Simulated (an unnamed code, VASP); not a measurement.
# Bi: VASP beside the unnamed code

Contents of INCAR:

```
SYSTEM = Bi
PREC = Accurate
ENCUT = 600
EDIFF = 1E-7
ISMEAR = 0
SIGMA = 0.1
LREAL = .False.
LASPH = .True.
NELM = 100
ALGO = Normal
ISIF = 3
LWAVE = .False.
LCHARG = .False.
GGA = PS
IBRION = 2
NSW = 90
EDIFFG = -0.04
```

The input KPOINTS:

```
Automatic mesh
0
Gamma
  4 4 4
  0 0 0
```

File POSCAR:

```
Bi
1.0
    0.0000000000      3.3975022875      3.3975022875
    3.3975022875      0.0000000000      3.3975022875
    3.3975022875      3.3975022875      0.0000000000
Bi
2
Direct
    0.5000000000      0.5000000000      0.5000000000
    0.7500000000      0.7500000000      0.7500000000
```

Input for the unnamed code:

```yaml
crystal:
  lattice:
    - [0.0, 3.3975022875, 3.3975022875]
    - [3.3975022875, 0.0, 3.3975022875]
    - [3.3975022875, 3.3975022875, 0.0]
  atoms:
    - { symbol: Bi, position: [0.5, 0.5, 0.5] }
    - { symbol: Bi, position: [0.75, 0.75, 0.75] }
basis:
  ecutwfc: 420
kpoints:
  mp_grid: { grid: [4, 4, 4] }
hamiltonian:
  xc: pbesol
scf:
  occupations: { method: gaussian, width: 0.1 }
  lower_state_search: "off"
output:
  forces: true
  stress: true
  eigenvalues: true
relax:
  adjacent_minimum: "off"
  f_tol: 0.04
  max_steps: 70
  cell: { stress_tol: 0.4 }
```

Alike in both runs: task relaxation of cell and atoms; functional PBEsol; k mesh 4 × 4 × 4; occupations gaussian, width 0.1 eV; no spin polarisation.

|  | VASP | unnamed code |
| --- | --- | --- |
| version | VASP 6.6.1 | unnamed code |
| potentials or method | VASP PAW PBE potentials, release 64 (Bi_d), cutoff 600 eV | scalar-relativistic, plane waves, PAW |
| valence electrons in the cell | 30 | 30 |

|  | VASP | unnamed code | unnamed code less VASP |
| --- | --- | --- | --- |
| gap on the k mesh at the Fermi level, each at its own relaxed structure (eV) | none | none | - |
| relaxed volume (Å³/atom) | 45.15 | 45.24 | +0.083 |
| relaxed cell length with the largest relative difference (Å) | 5.036 | 5.039 | +0.0031 |

VASP's potentials were made for PBE, not for PBEsol. A gap of «none» marks a metal or a gap that the smearing closes.

The k mesh is coarse, so the values compare programs but aren't converged. Spin-orbit coupling is off throughout. Noted on VASP's run: the volume moved by over 15 %.
